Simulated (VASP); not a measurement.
Here is a VASP 6.6.1 calculation.

Contents of INCAR:

```
PREC = Accurate ; ENCUT = 500
EDIFF = 1E-6 ; ISMEAR = 0
SIGMA = 0.2 ; LREAL = F
LASPH = T ; NELM = 120
ALGO = Normal ; ISIF = 2
LWAVE = F ; LCHARG = F
GGA = PE ; NBANDS = 24
GGA_COMPAT = F
```

File KPOINTS:

```
Automatic mesh
0
Gamma
  8 8 3
```

The input POSCAR:

```
Hf3H
1.0
    3.1773232109      0.0000000000      0.0000000000
   -1.5886616054      2.7516426167      0.0000000000
    0.0000000000      0.0000000000      7.9129720108
Hf H
3 1
Direct
    0.0000000000      0.0000000000      0.6838803537
    0.0000000000      0.0000000000      0.3161196463
    0.3333333333      0.6666666667      0.0000000000
    0.3333333333      0.6666666667      0.5000000000
```

Potentials or basis: VASP PAW PBE potentials, release 64 (Hf_pv, H).

Run with:

```console
$ cat potpaw_PBE.64/Hf_pv/POTCAR potpaw_PBE.64/H/POTCAR > POTCAR
$ mpirun -np 1 vasp_std > vasp.out
```

Problem. Predict the pressure.

Solution. -0.3 GPa.

Problem. Estimate the largest force.

Solution. 0.013 eV/Å.

Forces on the atoms (eV/Å):
```
Hf   0.000  0.000  0.013
Hf   0.000  0.000 -0.013
Hf   0.000  0.000  0.000
H    0.000  0.000  0.000
```

The PBE single point behind this (4 atoms in its input) took 79 s of wall time on one MPI rank of AMD EPYC 7R13. The host was shared with other jobs, which can slow a run.
